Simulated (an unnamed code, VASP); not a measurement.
# KAg2Se2: VASP beside the unnamed code

```
CELL_PARAMETERS angstrom
-2.93995 2.95451 0.00000
2.93995 0.00000 7.09405
2.93995 2.95451 0.00000
ATOMIC_POSITIONS crystal
K 0.50000 0.00000 0.50000
Ag 0.25000 0.50000 0.25000
Ag 0.75000 0.50000 0.75000
Se 0.14280 0.28560 0.85720
Se 0.85720 0.71440 0.14280
```

Alike in both runs: task single point; functional PBE; k mesh 8 × 8 × 8; no spin polarisation.

|  | VASP | unnamed code |
| --- | --- | --- |
| version | VASP 6.6.1 | unnamed code |
| potentials or method | VASP PAW PBE potentials, release 64 (K_sv, Ag, Se) | PAW plane waves |
| plane-wave cutoff (eV) | 500 | 420 |
| occupations | fermi-dirac, width 0.1 eV | fermi-dirac |
| valence electrons in the cell | 43 | 79 |

```csv
,VASP,unnamed code,unnamed code less VASP
pressure (GPa),6.6,6.6,-0.02
"traceless stress, the component that is largest in VASP (GPa)",-0.94,-0.95,-0.010
rms of the force components (eV/Å),0.603,0.603,-0.0003
```

Atom by atom the forces differ by 0.000 eV/Å (rms over components). VASP's potentials hold 43 valence electrons a cell and the unnamed code's 79, so a difference there can come from the potentials and not from the codes.
